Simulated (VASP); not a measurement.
Cr, 1 atom in the cell. Symmetry: Im-3m, No. 229, cubic system. Conventional cell: a = 2.849 Å, b = 2.849 Å, c = 2.849 Å, α = 90.00°, β = 90.00°, γ = 90.00°. Cr (site symmetry m-3m) has 14 Cr at 2.47 to 2.85 Å within 3.3 Å. 

* Program: VASP 6.6.1
* Task: single point
* Functional: PBE
* Potentials or basis: VASP PAW PBE potentials, release 64 (Cr_pv)
* Cutoff: 500 eV
* k mesh: 15 × 15 × 15
* Occupations: gaussian, width 1 eV
* Spin: no spin polarisation
* Dipole correction: no
* Further INCAR settings: ALGO = Normal; EDIFF = 1e-06; NBANDS = 12

Potentials or basis: VASP PAW PBE potentials, release 64 (Cr_pv).

The run is started by

```bash
$ cat potpaw_PBE.64/Cr_pv/POTCAR > POTCAR
$ mpirun -np 1 vasp_std > vasp.out
```

Hardware: 1 thread of Intel Xeon 8481C, on a shared host.

Question: How long does it take, and how much memory?

Answer: Wall time 11 s on 1 thread of Intel Xeon 8481C (shared host), peak memory 0.13 GiB. Counts: scf iterations 10, k points 120.
